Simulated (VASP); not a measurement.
Wanted: the native input for a VASP 6.6.1 run.

- Task: single point
- Functional: PBE
- Potentials or basis: VASP PAW PBE potentials, release 64 (Fe)
- Cutoff: 520 eV
- k mesh: 22 × 22 × 22
- Occupations: gaussian, width 0.05 eV
- Spin: no spin polarisation
- Dipole correction: no
- Further INCAR settings: ALGO = Fast; EDIFF = 1e-07; NBANDS = 10

The structure of Fe lies in POSCAR:

```
Fe
1.0
   -1.4155932729      1.4155932729      1.4155932729
    1.4155932729     -1.4155932729      1.4155932729
    1.4155932729      1.4155932729     -1.4155932729
Fe
1
Direct
    0.0000000000      0.0000000000      0.0000000000
```

These files were run (other wordings do the same):

INCAR

```
PREC = Accurate
ENCUT = 520
EDIFF = 1E-7
ISMEAR = 0
SIGMA = 0.05
LREAL = F
LASPH = T
NELM = 60
ALGO = Fast
ISIF = 2
LWAVE = F
LCHARG = F
GGA = PE
NBANDS = 10
```

KPOINTS

```
Automatic mesh
0
Gamma
  22 22 22
```

Potentials or basis: VASP PAW PBE potentials, release 64 (Fe).

Launch:

```bash
$ cat potpaw_PBE.64/Fe/POTCAR > POTCAR
$ mpirun -np 1 vasp_std > vasp.out
```

It gave:

The pressure is -18.0 GPa and the band gap on the k mesh is zero (band 4 reaches 6.80 eV, above the bottom of band 5 at 4.93 eV).

Caveat: the run has no spin polarisation.

It took 15 s on 1 thread of Intel(R) Xeon(R) 6975P-C (Granite Rapids) (shared host), peak memory 0.14 GiB.
